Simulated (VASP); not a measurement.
# MnS (Pm-3m) in VASP: a series of runs

The runs below take MnS through single point, with LDA.

Program: VASP 6.6.1. These are calculated values, not measurements. Logs are shortened: lines on timing, memory, paths and dates and some standing lists are left out, and cuts for length are marked.

### Step 1. The cell of the first run

It takes space group Pm-3m (No. 221, cubic). The conventional cell has a = 3.099 Å, b = 3.099 Å, c = 3.099 Å, α = 90.00°, β = 90.00°, γ = 90.00°. Within 3.5 Å of Mn (site symmetry m-3m) lie 8 S at 2.68 Å and 6 Mn at 3.10 Å. Within 3.5 Å of S (site symmetry m-3m) lie 8 Mn at 2.68 Å and 6 S at 3.10 Å.

### Step 2. Single point, LDA, non-collinear spin, typed start, spin-orbit coupling

File INCAR:

```
SYSTEM = MnS
  ALGO = Normal
  EDIFF = 1E-6
  ENCUT = 500
  GGA = CA
  GGA_COMPAT = .FALSE.
  ISIF = 2
  ISMEAR = -1
  LASPH = .TRUE.
  LCHARG = .FALSE.
  LMAXMIX = 4
  LORBIT = 11
  LORBMOM = .TRUE.
  LREAL = .FALSE.
  LSORBIT = .TRUE.
  LWAVE = .FALSE.
  MAGMOM = 0 0 4 0 0 0
  NBANDS = 31
  NELM = 200
  PREC = Accurate
  SIGMA = 0.15
```

File KPOINTS:

```
k-points
0
G
  6 6 6
  0 0 0
```

File POSCAR:

```
MnS
1.0
    3.0990400000      0.0000000000      0.0000000000
    0.0000000000      3.0990400000      0.0000000000
    0.0000000000      0.0000000000      3.0990400000
Mn S
1 1
Direct
    0.5000000000      0.5000000000      0.5000000000
    0.0000000000      0.0000000000      0.0000000000
```

Potentials or basis: VASP PAW LDA potentials, release 64 (Mn_pv, S).

Command:

```console
cat potpaw_LDA.64/Mn_pv/POTCAR potpaw_LDA.64/S/POTCAR > POTCAR
mpirun -np 1 vasp_ncl > vasp.out
```

OUTCAR:

```text
SYSTEM = MnS
   EDIFF = 1E-6
   ENCUT = 500
   GGA = CA
   ISIF = 2
   ISMEAR = -1
   LASPH = .TRUE.
   LORBIT = 11
   LREAL = .FALSE.
   LSORBIT = .TRUE.
   NELM = 200
   PREC = Accurate

 ion  position               nearest neighbor table
   1  0.500  0.500  0.500-   2 2.68   2 2.68   2 2.68   2 2.68   2 2.68   2 2.68   2 2.68   2 2.68

   2  0.000  0.000  0.000-   1 2.68   1 2.68   1 2.68   1 2.68   1 2.68   1 2.68   1 2.68   1 2.68

  LATTYP: Found a simple cubic cell.
 ALAT       =     3.0990400000

  Lattice vectors:

 A1 = (   3.0990400000,   0.0000000000,   0.0000000000)
 A2 = (   0.0000000000,   3.0990400000,   0.0000000000)
 A3 = (   0.0000000000,   0.0000000000,   3.0990400000)

Analysis of symmetry for initial positions (statically):
=====================================================================
 Subroutine PRICEL returns:
 Original cell was already a primitive cell.

 Routine SETGRP: Setting up the symmetry group for a
 simple cubic supercell.

 Subroutine GETGRP returns: Found 48 space group operations
 (whereof 48 operations were pure point group operations)
 out of a pool of 48 trial point group operations.

The static configuration has the point symmetry O_h .

Analysis of symmetry for dynamics (positions and initial velocities):
=====================================================================
 Subroutine PRICEL returns:
 Original cell was already a primitive cell.

 Routine SETGRP: Setting up the symmetry group for a
 simple cubic supercell.

 Subroutine GETGRP returns: Found 48 space group operations
 (whereof 48 operations were pure point group operations)
 out of a pool of 48 trial point group operations.

The dynamic configuration has the point symmetry O_h .

Analysis of structural, dynamic, and magnetic symmetry:
=====================================================================
 Subroutine PRICEL returns:
 Original cell was already a primitive cell.

 Routine SETGRP: Setting up the symmetry group for a
 simple cubic supercell.

 Subroutine GETGRP returns: Found  8 space group operations
 (whereof  8 operations were pure point group operations)
 out of a pool of 48 trial point group operations.

The overall configuration has the point symmetry C_4h.

 Subroutine INISYM returns: Found  8 space group operations
 (whereof  8 operations are pure point group operations),
 and found     1 'primitive' translations

----------------------------------------------------------------------------------------

                                     Primitive cell

  volume of cell :      29.7633

  direct lattice vectors                    reciprocal lattice vectors
     3.099040000  0.000000000  0.000000000     0.322680572  0.000000000  0.000000000
     0.000000000  3.099040000  0.000000000     0.000000000  0.322680572  0.000000000
     0.000000000  0.000000000  3.099040000     0.000000000  0.000000000  0.322680572

  length of vectors
     3.099040000  3.099040000  3.099040000     0.322680572  0.322680572  0.322680572

  position of ions in fractional coordinates (direct lattice)
     0.500000000  0.500000000  0.500000000
     0.000000000  0.000000000  0.000000000

  ion indices of the primitive-cell ions
   primitive index   ion index
                 1           1
                 2           2

----------------------------------------------------------------------------------------

 KPOINTS: k-points

Automatic generation of k-mesh.
 Grid dimensions read from file:
 generate k-points for:    6    6    6

 Generating k-lattice:

  Cartesian coordinates                     Fractional coordinates (reciprocal lattice)
     0.053780095  0.000000000  0.000000000     0.166666667  0.000000000  0.000000000
     0.000000000  0.053780095  0.000000000     0.000000000  0.166666667  0.000000000
     0.000000000  0.000000000  0.053780095     0.000000000  0.000000000  0.166666667

  Length of vectors
     0.053780095  0.053780095  0.053780095

  Shift w.r.t. Gamma in fractional coordinates (k-lattice)
     0.000000000  0.000000000  0.000000000

 Subroutine IBZKPT returns following result:
 ===========================================

 Found     44 irreducible k-points:

 Following reciprocal coordinates:
            Coordinates               Weight
  0.000000  0.000000  0.000000      1.000000
  0.166667  0.000000  0.000000      4.000000
  0.000000  0.000000  0.166667      2.000000
  0.333333  0.000000  0.000000      4.000000
  0.000000  0.000000  0.333333      2.000000
  0.500000  0.000000  0.000000      2.000000
[... 16 lines left out ...]
  0.000000  0.500000  0.500000      2.000000
  0.166667  0.166667  0.166667      8.000000
 [... further k-points ...]
[... 27 lines left out ...]
   TEBEG  =    0.0;   TEEND  =   0.0 temperature during run
   PSTRESS=    0.0 pullay stress
   NELECT =      19.0000    total number of electrons
   NUPDOWN=      -1.0000    fix difference up-down
   EMIN   =  10.00;   EMAX   =-10.00  energy-range for DOS
   EFERMI =   0.00;   METHOD = LEGACY
   ISMEAR =    -1;   SIGMA  =   0.15  broadening in eV -4-tet -1-fermi 0-gaus
   EFERMI_NEDOS =   21; number of points for ismear=-14 and -15
   IALGO  =     38    algorithm
   IMIX   =      4    mixing-type and parameters
     AMIX     =   0.40;   BMIX     =  1.00
     AMIX_MAG =   1.60;   BMIX_MAG =  1.00
  volume/ion in A,a.u.               =      14.88       100.43
  Fermi-wavevector in a.u.,A,eV,Ry     =   1.409610  2.663776 27.034766  1.986999
  Thomas-Fermi vector in A             =   2.531648
   LORBIT       =     11    0 simple, 1 ext, 2 COOP (PROOUT), +10 PAW based schemes
   GGA     = CA    functional components
   LHFCALC =     F    Hartree Fock is set to
   AEXX    =    0.0000 exact exchange contribution
   IVDW    =     0    specifies the selected vdW correction
   LEPSILON=     F    determine dielectric tensor
   LRPA    =     F    only Hartree local field effects (RPA)
  energy-cutoff  :      500.00
  volume of cell :       29.76
 maximum number of plane-waves:      1536
 NGX is ok and might be reduce to    24

 number of electron      18.9999974 magnetization      -0.0000000     -0.0000000      3.2597367

 number of electron      18.9999974 magnetization      -0.0000000      0.0000000      3.2592272

 number of electron      18.9999974 magnetization       0.0000000      0.0000000      3.2608275

 Free energy of the ion-electron system (eV)
  ---------------------------------------------------
  ext. energy  EPLUGINS =         0.00000000
  ---------------------------------------------------
  free energy    TOTEN  =       -14.58888403 eV

  energy without entropy =      -14.46990202  energy(sigma->0) =      -14.52939303

 E-fermi :   8.1490     XC(G=0): -11.9653

 val. band max:        8.0236332914   @ k =   0.0000   0.0000   0.1667
 cond. band min:       8.2108073251   @ k =   0.1667   0.1667   0.1667
 fundamental gap:      0.1871740337
 Fermi energy:         8.1489917020

 k-point     1 :       0.0000    0.0000    0.0000
  band No.  band energies     occupation
      1     -41.4898      1.00000
      2     -41.0980      1.00000
      3     -40.5553      1.00000
      4     -38.1259      1.00000
      5     -37.7375      1.00000
      6     -37.4167      1.00000
[... 805 lines left out ...]
     30      17.3308      0.00000
     31      17.9155      0.00000

 [... further k-points ...]

------------------------ aborting loop because EDIFF is reached ----------------------------------------

  FORCE on cell =-STRESS in cart. coord.  units (eV):
  Direction    XX          YY          ZZ          XY          YZ          ZX
  --------------------------------------------------------------------------------------
  -------------------------------------------------------------------------------------
  Total       -3.2522814     -3.2522814     -3.2515409     -0.0000000      0.0000000     -0.0000000
  in kB     -175.0721841   -175.0721841   -175.0323252     -0.0000017      0.0000000     -0.0000000
  external PRESSURE =    -175.0588978 kB  Pullay stress =       0.0000000 kB

 VOLUME and BASIS-vectors are now :
 -----------------------------------------------------------------------------
  energy-cutoff  :      500.00
  volume of cell :       29.76
      direct lattice vectors                 reciprocal lattice vectors
     3.099040000  0.000000000  0.000000000     0.322680572  0.000000000  0.000000000
     0.000000000  3.099040000  0.000000000     0.000000000  0.322680572  0.000000000
     0.000000000  0.000000000  3.099040000     0.000000000  0.000000000  0.322680572

 POSITION                                       TOTAL-FORCE (eV/Angst)
 -----------------------------------------------------------------------------------
      1.54952      1.54952      1.54952         0.000000      0.000000      0.000000
      0.00000      0.00000      0.00000         0.000000      0.000000      0.000000
 -----------------------------------------------------------------------------------
    total drift:                                0.000000     -0.000000     -0.000000

  FREE ENERGIE OF THE ION-ELECTRON SYSTEM (eV)
  ---------------------------------------------------
  free  energy   TOTEN  =       -14.5888840293 eV

  energy  without entropy=      -14.4699020239  energy(sigma->0) =      -14.52939303

 orbital moment (x)

 # of ion     p       d       tot
 ----------------------------------------
  1        -0.000  -0.000  -0.000
  2        -0.000   0.000  -0.000
 ----------------------------------------
           -0.000  -0.000  -0.000

 orbital moment (y)

 # of ion     p       d       tot
 ----------------------------------------
  1        -0.000   0.000   0.000
  2        -0.000   0.000  -0.000
 ----------------------------------------
           -0.000   0.000   0.000

 orbital moment (z)

 # of ion     p       d       tot
 ----------------------------------------
  1        -0.000   0.015   0.015
  2         0.000   0.000   0.000
 ----------------------------------------
            0.000   0.015   0.015

 Spin-Orbit-Coupling matrix elements

 Ion:    1  E_soc:     -0.0300820
 l=   1
     0.0000000    -0.0037673    -0.0037547
    -0.0037673     0.0000000    -0.0037673
    -0.0037547    -0.0037673     0.0000000
 l=   2
     0.0000000    -0.0002874     0.0000000    -0.0002874    -0.0007523
    -0.0002874     0.0000000    -0.0008537    -0.0001487    -0.0002842
     0.0000000    -0.0008537     0.0000000    -0.0008537     0.0000000
    -0.0002874    -0.0001487    -0.0008537     0.0000000    -0.0002842
    -0.0007523    -0.0002842     0.0000000    -0.0002842     0.0000000
 l=   3
     0.0000000     0.0000000     0.0000000     0.0000000     0.0000000     0.0000000     0.0000000
     0.0000000     0.0000000     0.0000000     0.0000000     0.0000000     0.0000000     0.0000000
     0.0000000     0.0000000     0.0000000     0.0000000     0.0000000     0.0000000     0.0000000
     0.0000000     0.0000000     0.0000000     0.0000000     0.0000000     0.0000000     0.0000000
     0.0000000     0.0000000     0.0000000     0.0000000     0.0000000     0.0000000     0.0000000
     0.0000000     0.0000000     0.0000000     0.0000000     0.0000000     0.0000000     0.0000000
     0.0000000     0.0000000     0.0000000     0.0000000     0.0000000     0.0000000     0.0000000

 Ion:    2  E_soc:     -0.0017855
 l=   1
     0.0000000    -0.0002893    -0.0003141
    -0.0002893     0.0000000    -0.0002893
    -0.0003141    -0.0002893     0.0000000
 l=   2
     0.0000000     0.0000000     0.0000000     0.0000000     0.0000000
     0.0000000     0.0000000     0.0000000     0.0000000     0.0000000
     0.0000000     0.0000000     0.0000000     0.0000000     0.0000000
     0.0000000     0.0000000     0.0000000     0.0000000     0.0000000
     0.0000000     0.0000000     0.0000000     0.0000000     0.0000000
 l=   3
     0.0000000     0.0000000     0.0000000     0.0000000     0.0000000     0.0000000     0.0000000
     0.0000000     0.0000000     0.0000000     0.0000000     0.0000000     0.0000000     0.0000000
     0.0000000     0.0000000     0.0000000     0.0000000     0.0000000     0.0000000     0.0000000
     0.0000000     0.0000000     0.0000000     0.0000000     0.0000000     0.0000000     0.0000000
     0.0000000     0.0000000     0.0000000     0.0000000     0.0000000     0.0000000     0.0000000
     0.0000000     0.0000000     0.0000000     0.0000000     0.0000000     0.0000000     0.0000000
     0.0000000     0.0000000     0.0000000     0.0000000     0.0000000     0.0000000     0.0000000

 total charge

# of ion       s       p       d       tot
------------------------------------------
    1        0.216   6.165   5.074  11.455
    2        1.372   2.241   0.000   3.613
--------------------------------------------------
tot          1.587   8.406   5.074  15.067

 magnetization (x)

# of ion       s       p       d       tot
------------------------------------------
    1       -0.000   0.000   0.000  -0.000
    2        0.000   0.000   0.000   0.000
--------------------------------------------------
tot         -0.000   0.000   0.000  -0.000

 magnetization (y)

# of ion       s       p       d       tot
------------------------------------------
    1        0.000   0.000   0.000   0.000
    2        0.000   0.000   0.000   0.000
--------------------------------------------------
tot          0.000   0.000   0.000   0.000

 magnetization (z)

# of ion       s       p       d       tot
------------------------------------------
    1        0.012   0.023   3.165   3.200
    2        0.026  -0.101   0.000  -0.076
--------------------------------------------------
tot          0.038  -0.079   3.165   3.125
```

It took 99 s on 1 thread of Intel Xeon 8481C, shared host; peak memory 0.2 GiB.

What came out:

| Quantity | Value |
| --- | --- |
| Free energy | -14.5889 eV |
| Pressure | -17.5 GPa |
| Net moment | 3.26 μB per cell |
| Valence electrons inside the program's atomic spheres | Mn 11.46; S 3.61 |

Moments on the atoms (μB; x, y, z):
```
Mn   0.00  0.00  3.20
S    0.00  0.00 -0.08
```

Caveat: the cell stands under tension; a cell with one magnetic atom can't hold antiferromagnetic order, which such compounds often take.

### Step 3. Single point, LDA, non-collinear spin, typed start, spin-orbit coupling

File INCAR:

```
SYSTEM = MnS
PREC = Accurate
ENCUT = 500
EDIFF = 1E-6
ISMEAR = -1
SIGMA = 0.15
LREAL = .False.
LASPH = .True.
NELM = 200
ALGO = Normal
ISIF = 2
LWAVE = .False.
LCHARG = .False.
MAGMOM = 4 0 0 0 0 0
LORBIT = 11
LSORBIT = .True.
GGA_COMPAT = .False.
LORBMOM = .True.
LMAXMIX = 4
GGA = CA
NBANDS = 31
```

File KPOINTS:

```
Automatic mesh
0
Gamma
  6 6 6
  0 0 0
```

POSCAR is that of step 2.

Potentials or basis: VASP PAW LDA potentials, release 64 (Mn_pv, S).

Command:

```console
cat potpaw_LDA.64/Mn_pv/POTCAR potpaw_LDA.64/S/POTCAR > POTCAR
mpirun -np 1 vasp_ncl > vasp.out
```

It took 1.8 min on 1 thread of Intel Xeon 8481C, shared host; peak memory 0.2 GiB.

It converged, with:

```
Free energy                                           : -14.5889 eV
Pressure                                              : -17.5 GPa
Net moment                                            : 3.26 μB per cell
Valence electrons inside the program's atomic spheres : Mn 11.46; S 3.61
```

Moments on the atoms (μB; x, y, z):
```
Mn   3.20  0.00  0.00
S   -0.08  0.00  0.00
```

Caveat: the cell stands under tension; a cell with one magnetic atom can't hold antiferromagnetic order, which such compounds often take.

### Step 4. Single point, LDA, non-collinear spin, typed start, spin-orbit coupling

Changes to INCAR since step 3:

```diff
@@ -12,4 +12,4 @@
 LWAVE = .False.
-LCHARG = .False.
-MAGMOM = 4 0 0 0 0 0
+LCHARG = .True.
+MAGMOM = 2.309 2.309 2.309 0 0 0
 LORBIT = 11
@@ -19,3 +19,3 @@
 LMAXMIX = 4
-GGA = CA
+LVHAR = .True.
 NBANDS = 31
```

File KPOINTS:

```
regular mesh
0
Gamma
  6 6 6
  0 0 0
```

POSCAR is that of step 3.

Command:

```console
cat potpaw_LDA.64/Mn_pv/POTCAR potpaw_LDA.64/S/POTCAR > POTCAR
mpirun -np 1 vasp_ncl > vasp.out
```

Run time: 74 s. Hardware: 1 thread of Intel Xeon 8481C, shared host; peak memory 0.2 GiB.

Results (log left out):

```yaml
Free_energy: -14.5889 eV
Pressure: -17.5 GPa
Net_moment: 3.26 μB per cell
Valence_electrons_inside_the_program's_atomic_spheres: Mn 11.46; S 3.61
```

Moments on the atoms (μB; x, y, z):
```
Mn   1.85  1.85  1.85
S   -0.04 -0.04 -0.04
```

Caveat: the cell stands under tension; a cell with one magnetic atom can't hold antiferromagnetic order, which such compounds often take.
